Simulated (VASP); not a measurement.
Here is a VASP 6.6.1 calculation.

INCAR

```
SYSTEM = Al2BN
ALGO = Normal
EDIFF = 1E-6
EDIFFG = -0.04
ENCUT = 600
GGA = PE
IBRION = 2
ISIF = 3
ISMEAR = 0
LASPH = .TRUE.
LCHARG = .FALSE.
LREAL = .FALSE.
LWAVE = .FALSE.
NELM = 80
NSW = 90
PREC = Accurate
SIGMA = 0.1
```

KPOINTS

```
k-points
0
G
  6 6 2
  0 0 0
```

POSCAR

```
Al2BN
1.0
    3.0457448639      0.0000000000      0.0000000000
   -0.6925984581      3.3225874554      0.0000000000
   -0.7130398713     -1.1573042006      8.8420544188
Al B N
4 2 2
Direct
    0.8565824371      0.1862466336      0.8274490212
    0.7720184852      0.4389496481      0.3564723453
    0.3146896801      0.5858568779      0.6088556953
    0.4503364996      0.6694276024      0.0425441422
    0.0416213085      0.1268040144      0.0885872170
    0.8614677614      0.0055286319      0.5294001319
    0.4638575839      0.5865832658      0.8193044096
    0.2394262441      0.4006033258      0.2273870374
```

Potentials or basis: VASP PAW PBE potentials, release 64 (Al, B, N).

Run with:

```sh
$ cat potpaw_PBE.64/Al/POTCAR potpaw_PBE.64/B/POTCAR potpaw_PBE.64/N/POTCAR > POTCAR
$ mpirun -np 1 vasp_std > vasp.out
```

(1) Estimate the relaxed cell.

(2) Estimate the space group after relaxing (to 0.1 Å).

(3) Predict the band gap on the k mesh.

## Answers

(1) a = 3.044 Å, b = 3.394 Å, c = 8.947 Å, α = 96.34°, β = 94.56°, γ = 101.77°.

(2) P1 (No. 1).

(3) zero (bands 14 and 15 overlap by 3.26 eV).

Timing: the PBE cell relaxation behind this (8 atoms in its input) took 3.4 min of wall time on one MPI rank of Intel Xeon 8259CL. The host was shared, so the time is rough.
